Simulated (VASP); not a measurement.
# Pb (Fd-3m) in VASP: relaxation of cell and atoms with PBE

Aim: the relaxation of cell and atoms of Pb with PBE.

Everything below comes from runs of VASP 6.6.1. Logs are shortened: lines on timing, memory, paths and dates and some standing lists are left out, and cuts for length are marked.

### Step 1. The cell of the first run

The structure is cubic, space group Fd-3m (No. 227). Conventional cell: a = 7.070 Å, b = 7.070 Å, c = 7.070 Å, α = 90.00°, β = 90.00°, γ = 90.00°. Within 4.0 Å of Pb (site symmetry -43m) lie 4 Pb at 3.06 Å.

This isn't the form of Pb at room conditions, which is fcc.

### Step 2. Relaxation of cell and atoms, PBE

INCAR

```
PREC = Accurate
ENCUT = 600
EDIFF = 1E-7
ISMEAR = 0
SIGMA = 0.1
LREAL = False
LASPH = True
NELM = 60
ALGO = Fast
ISIF = 3
LWAVE = False
LCHARG = False
GGA = PE
IBRION = 2
NSW = 80
EDIFFG = -0.01
```

KPOINTS

```
Automatic mesh
0
Gamma
  10 10 10
```

POSCAR

```
Pb
1.0
    0.0000000000      3.5350318328      3.5350318328
    3.5350318328      0.0000000000      3.5350318328
    3.5350318328      3.5350318328      0.0000000000
Pb
2
Direct
    0.2500000000      0.2500000000      0.2500000000
    0.0000000000      0.0000000000      0.0000000000
```

Potentials or basis: VASP PAW PBE potentials, release 64 (Pb_d).

Run with:

```
cat potpaw_PBE.64/Pb_d/POTCAR > POTCAR
mpirun -np 1 vasp_std > vasp.out
```

OUTCAR:

```text
PREC = Accurate
   ENCUT = 600
   EDIFF = 1E-7
   ISMEAR = 0
   LREAL = False
   LASPH = True
   NELM = 60
   ISIF = 3
   GGA = PE
   IBRION = 2
   NSW = 80
   EDIFFG = -0.01

 ion  position               nearest neighbor table
   1  0.250  0.250  0.250-   2 3.06   2 3.06   2 3.06   2 3.06
   2  0.000  0.000  0.000-   1 3.06   1 3.06   1 3.06   1 3.06

  LATTYP: Found a face centered cubic cell.
 ALAT       =     7.0700636656

  Lattice vectors:

 A1 = (   0.0000000000,   3.5350318328,   3.5350318328)
 A2 = (   3.5350318328,   0.0000000000,   3.5350318328)
 A3 = (   3.5350318328,   3.5350318328,   0.0000000000)

Analysis of symmetry for initial positions (statically):
=====================================================================
 Subroutine PRICEL returns:
 Original cell was already a primitive cell.

 Routine SETGRP: Setting up the symmetry group for a
 face centered cubic supercell.

 Subroutine GETGRP returns: Found 48 space group operations
 (whereof 24 operations were pure point group operations)
 out of a pool of 48 trial point group operations.

The static configuration has the point symmetry T_d .
 The point group associated with its full space group is O_h .

Analysis of symmetry for dynamics (positions and initial velocities):
=====================================================================
 Subroutine PRICEL returns:
 Original cell was already a primitive cell.

 Routine SETGRP: Setting up the symmetry group for a
 face centered cubic supercell.

 Subroutine GETGRP returns: Found 48 space group operations
 (whereof 24 operations were pure point group operations)
 out of a pool of 48 trial point group operations.

The dynamic configuration has the point symmetry T_d .
 The point group associated with its full space group is O_h .

 Subroutine INISYM returns: Found 48 space group operations
 (whereof 24 operations are pure point group operations),
 and found     1 'primitive' translations

----------------------------------------------------------------------------------------

                                     Primitive cell

  volume of cell :      88.3507

  direct lattice vectors                    reciprocal lattice vectors
     0.000000000  3.535031833  3.535031833    -0.141441442  0.141441442  0.141441442
     3.535031833  0.000000000  3.535031833     0.141441442 -0.141441442  0.141441442
     3.535031833  3.535031833  0.000000000     0.141441442  0.141441442 -0.141441442

  length of vectors
     4.999289961  4.999289961  4.999289961     0.244983764  0.244983764  0.244983764

  position of ions in fractional coordinates (direct lattice)
     0.250000000  0.250000000  0.250000000
     0.000000000  0.000000000  0.000000000

  ion indices of the primitive-cell ions
   primitive index   ion index
                 1           1
                 2           2

----------------------------------------------------------------------------------------

 KPOINTS: Automatic mesh

Automatic generation of k-mesh.
 Grid dimensions read from file:
 generate k-points for:   10   10   10

 Generating k-lattice:

  Cartesian coordinates                     Fractional coordinates (reciprocal lattice)
    -0.014144144  0.014144144  0.014144144     0.100000000  0.000000000  0.000000000
     0.014144144 -0.014144144  0.014144144     0.000000000  0.100000000  0.000000000
     0.014144144  0.014144144 -0.014144144     0.000000000  0.000000000  0.100000000

  Length of vectors
     0.024498376  0.024498376  0.024498376

  Shift w.r.t. Gamma in fractional coordinates (k-lattice)
     0.000000000  0.000000000  0.000000000

 Subroutine IBZKPT returns following result:
 ===========================================

 Found     47 irreducible k-points:

 Following reciprocal coordinates:
            Coordinates               Weight
  0.000000  0.000000  0.000000      1.000000
  0.100000  0.000000  0.000000      8.000000
  0.200000  0.000000  0.000000      8.000000
  0.300000  0.000000  0.000000      8.000000
  0.400000  0.000000  0.000000      8.000000
  0.500000  0.000000  0.000000      4.000000
[... 16 lines left out ...]
  0.300000  0.300000  0.000000      6.000000
  0.400000  0.300000  0.000000     24.000000
 [... further k-points ...]
   k-points           NKPTS =     47   k-points in BZ     NKDIM =     47   number of bands    NBANDS=     18
   number of dos      NEDOS =    301   number of ions     NIONS =      2
   total plane-waves  NPLWV =  64000
   dimension x,y,z NGX =    40 NGY =   40 NGZ =   40
   dimension x,y,z NGXF=    80 NGYF=   80 NGZF=   80
   ions per type =               2
   NGX,Y,Z   is equivalent  to a cutoff of  13.30, 13.30, 13.30 a.u.
   NGXF,Y,Z  is equivalent  to a cutoff of  26.60, 26.60, 26.60 a.u.
 SYSTEM =  unknown system
   PREC   = accura    normal or accurate (medium, high low for compatibility)
   ISTART =      0    job   : 0-new  1-cont  2-samecut
   ICHARG =      2    charge: 1-file 2-atom 10-const
   ISPIN  =      1    spin polarized calculation?
   LNONCOLLINEAR =      F non collinear calculations
   LSORBIT =      F    spin-orbit coupling
   LASPH  =      T    aspherical Exc in radial PAW
   ENCUT  =  600.0 eV  44.10 Ry    6.64 a.u.   9.98  9.98  9.98*2*pi/ulx,y,z
   NELM   =     60;   NELMIN=  2; NELMDL= -5     # of ELM steps
   EDIFF  = 0.1E-06   stopping-criterion for ELM
   LREAL  =      F    real-space projection
   EDIFFG = -.1E-01   stopping-criterion for IOM
   NSW    =     80    number of steps for IOM
   IBRION =      2    ionic relax: 0-MD 1-quasi-New 2-CG
   NFREE  =      1    steps in history (QN), initial steepest desc. (CG)
   ISIF   =      3    stress and relaxation
   ISYM   =      2    0-nonsym 1-usesym 2-fastsym
   POTIM  = 0.5000    time-step for ionic-motion
   TEBEG  =    0.0;   TEEND  =   0.0 temperature during run
   PSTRESS=    0.0 pullay stress
   NELECT =      28.0000    total number of electrons
   NUPDOWN=      -1.0000    fix difference up-down
   EMIN   =  10.00;   EMAX   =-10.00  energy-range for DOS
   EFERMI =   0.00;   METHOD = LEGACY
   ISMEAR =     0;   SIGMA  =   0.10  broadening in eV -4-tet -1-fermi 0-gaus
   EFERMI_NEDOS =   21; number of points for ismear=-14 and -15
   IALGO  =     68    algorithm
   IMIX   =      4    mixing-type and parameters
     AMIX     =   0.40;   BMIX     =  1.00
     AMIX_MAG =   1.60;   BMIX_MAG =  1.00
  volume/ion in A,a.u.               =      44.18       298.11
  Fermi-wavevector in a.u.,A,eV,Ry     =   1.116154  2.109226 16.950139  1.245800
  Thomas-Fermi vector in A             =   2.252765
   LORBIT       =      0    0 simple, 1 ext, 2 COOP (PROOUT), +10 PAW based schemes
   GGA     = PE    functional components
   LHFCALC =     F    Hartree Fock is set to
   AEXX    =    0.0000 exact exchange contribution
   IVDW    =     0    specifies the selected vdW correction
   LEPSILON=     F    determine dielectric tensor
   LRPA    =     F    only Hartree local field effects (RPA)
 conjugate gradient relaxation of ions
 non-spin polarized calculation
 RMM-DIIS sequential band-by-band and
 Gauss-broadening in eV      SIGMA  =   0.10
  energy-cutoff  :      600.00
  volume of cell :       88.35
 maximum number of plane-waves:      2964
   NGX = 19   NGY = 19   NGZ = 19

--------------------------------------- Ionic step        1  -------------------------------------------

 number of electron      27.9999999 magnetization

 Free energy of the ion-electron system (eV)
  ---------------------------------------------------
  ext. energy  EPLUGINS =         0.00000000
  ---------------------------------------------------
  free energy    TOTEN  =        -6.60670202 eV

  energy without entropy =       -6.60402688  energy(sigma->0) =       -6.60536445

------------------------ aborting loop because EDIFF is reached ----------------------------------------

  FORCE on cell =-STRESS in cart. coord.  units (eV):
  Direction    XX          YY          ZZ          XY          YZ          ZX
  --------------------------------------------------------------------------------------
  -------------------------------------------------------------------------------------
  Total       -0.0779569     -0.0779569     -0.0779569     -0.0000000      0.0000000      0.0000000
  in kB       -1.4136941     -1.4136941     -1.4136941     -0.0000000      0.0000000      0.0000000
  external PRESSURE =      -1.4136941 kB  Pullay stress =       0.0000000 kB

 VOLUME and BASIS-vectors are now :
 -----------------------------------------------------------------------------
  energy-cutoff  :      600.00
  volume of cell :       88.35
      direct lattice vectors                 reciprocal lattice vectors
     0.000000000  3.535031833  3.535031833    -0.141441442  0.141441442  0.141441442
     3.535031833  0.000000000  3.535031833     0.141441442 -0.141441442  0.141441442
     3.535031833  3.535031833  0.000000000     0.141441442  0.141441442 -0.141441442

 POSITION                                       TOTAL-FORCE (eV/Angst)
 -----------------------------------------------------------------------------------
      1.76752      1.76752      1.76752        -0.000000     -0.000000     -0.000000
      0.00000      0.00000      0.00000         0.000000      0.000000      0.000000
 -----------------------------------------------------------------------------------
    total drift:                               -0.000000     -0.000000      0.000000

  FREE ENERGIE OF THE ION-ELECTRON SYSTEM (eV)
  ---------------------------------------------------
  free  energy   TOTEN  =        -6.6067020233 eV

  energy  without entropy=       -6.6040268771  energy(sigma->0) =       -6.60536445

--------------------------------------- Ionic step        2  -------------------------------------------

 number of electron      27.9999998 magnetization

 Free energy of the ion-electron system (eV)
  ---------------------------------------------------
  ext. energy  EPLUGINS =         0.00000000
  ---------------------------------------------------
  free energy    TOTEN  =        -6.60694706 eV

  energy without entropy =       -6.60438207  energy(sigma->0) =       -6.60566456

 E-fermi :   3.6902     XC(G=0):  -8.0991

 val. band max:        3.6328054095   @ k =   0.1000   0.1000   0.0000
 cond. band min:       3.7588153850   @ k =  -0.4000   0.1000   0.0000
 fundamental gap:      0.1260099756
 Fermi energy:         3.6901792458

 k-point     1 :       0.0000    0.0000    0.0000
  band No.  band energies     occupation
      1     -13.3872      2.00000
      2     -13.3872      2.00000
      3     -13.3872      2.00000
      4     -13.3229      2.00000
      5     -13.3229      2.00000
      6     -12.9697      2.00000
[... 10 lines left out ...]
     17       6.0238      0.00000
     18       6.0238      0.00000

 k-point     2 :       0.1000    0.0000    0.0000
  band No.  band energies     occupation
      1     -13.3960      2.00000
      2     -13.3960      2.00000
      3     -13.3851      2.00000
      4     -13.3108      2.00000
      5     -13.3108      2.00000
      6     -12.9887      2.00000
[... 10 lines left out ...]
     17       6.2247      0.00000
     18       6.2247      0.00000

 k-point     3 :       0.2000    0.0000    0.0000
  band No.  band energies     occupation
      1     -13.4102      2.00000
      2     -13.4102      2.00000
      3     -13.3795      2.00000
      4     -13.2882      2.00000
      5     -13.2882      2.00000
      6     -13.0106      2.00000
[... 412 lines left out ...]
 k-point    23 :       0.3000    0.3000    0.0000
  band No.  band energies     occupation
      1     -13.4264      2.00000
      2     -13.4263      2.00000
      3     -13.3862      2.00000
      4     -13.2467      2.00000
      5     -13.1823      2.00000
      6     -13.1598      2.00000
[... 10 lines left out ...]
     17       8.7572      0.00000
     18       8.7573      0.00000

 k-point    24 :       0.4000    0.3000    0.0000
  band No.  band energies     occupation
      1     -13.4422      2.00000
      2     -13.4340      2.00000
      3     -13.3608      2.00000
      4     -13.2222      2.00000
      5     -13.1898      2.00000
      6     -13.1545      2.00000
[... 10 lines left out ...]
     17       8.6406      0.00000
     18       9.1298      0.00000

 [... further k-points ...]

------------------------ aborting loop because EDIFF is reached ----------------------------------------

  FORCE on cell =-STRESS in cart. coord.  units (eV):
  Direction    XX          YY          ZZ          XY          YZ          ZX
  --------------------------------------------------------------------------------------
  -------------------------------------------------------------------------------------
  Total       -0.0048751     -0.0048751     -0.0048751     -0.0000000      0.0000000     -0.0000000
  in kB       -0.0889070     -0.0889070     -0.0889070     -0.0000000      0.0000000     -0.0000000
  external PRESSURE =      -0.0889070 kB  Pullay stress =       0.0000000 kB

 VOLUME and BASIS-vectors are now :
 -----------------------------------------------------------------------------
  energy-cutoff  :      600.00
  volume of cell :       87.85
      direct lattice vectors                 reciprocal lattice vectors
    -0.000000000  3.528384470  3.528384470    -0.141707913  0.141707913  0.141707913
     3.528384470  0.000000000  3.528384470     0.141707913 -0.141707913  0.141707913
     3.528384470  3.528384470 -0.000000000     0.141707913  0.141707913 -0.141707913

 POSITION                                       TOTAL-FORCE (eV/Angst)
 -----------------------------------------------------------------------------------
      1.76419      1.76419      1.76419        -0.000000     -0.000000     -0.000000
      3.52838      3.52838     -0.00000         0.000000      0.000000      0.000000
 -----------------------------------------------------------------------------------
    total drift:                               -0.000000      0.000000      0.000000

  FREE ENERGIE OF THE ION-ELECTRON SYSTEM (eV)
  ---------------------------------------------------
  free  energy   TOTEN  =        -6.6069470619 eV

  energy  without entropy=       -6.6043820652  energy(sigma->0) =       -6.60566456

 reached required accuracy - stopping structural energy minimisation
```

Run time: 1.7 min. Hardware: 1 thread of AMD EPYC 9R45 (Zen 5), shared host; peak memory 0.25 GiB.

What came out:

| Property | Result |
| --- | --- |
| Free energy | -6.6069 eV |
| Relaxed volume | 43.93 Å³/atom |
| Relaxed cell | a = 4.990 Å, b = 4.990 Å, c = 4.990 Å, α = 60.00°, β = 60.00°, γ = 60.00° |
| Space group after relaxing (to 0.1 Å) | Fd-3m (No. 227) |
| Energy gained by relaxing | 0.1 meV/atom |
| Ionic steps | 2 |
| Pressure after relaxing | 0.0 GPa |
| Band gap on the k mesh | zero (bands 14 and 15 overlap by 1.03 eV) |

Step by step:
```
step  energy change (eV)  largest force (eV/Å)  pressure (GPa)  volume (Å³)
   1              0.0000                0.0000           -0.14        88.35
   2             -0.0002                0.0000           -0.01        87.85
```

Final structure:
```xyz
2
Lattice="0.0000 3.5284 3.5284 3.5284 0.0000 3.5284 3.5284 3.5284 0.0000" Properties=species:S:1:pos:R:3 pbc="T T T"
Pb    1.7642    1.7642    1.7642
Pb    3.5284    3.5284    0.0000
```

Levels at points of the mesh, in eV from the Fermi level:
| k point | band 12 | band 13 | band 14 | band 15 | band 16 | band 17 |
| --- | --- | --- | --- | --- | --- | --- |
| (0.00, 0.00, 0.00) | -4.34 | 0.35 | 0.35 | 0.35 | 2.33 | 2.33 |
| (0.50, 0.00, 0.00) | -7.03 | -0.98 | -0.68 | -0.68 | 3.41 | 3.41 |
| (0.50, 0.50, 0.00) | -8.33 | -1.78 | -1.78 | 0.87 | 0.87 | 6.69 |

Caveat: spin-orbit coupling is left out, which moves the levels of the heavy elements.
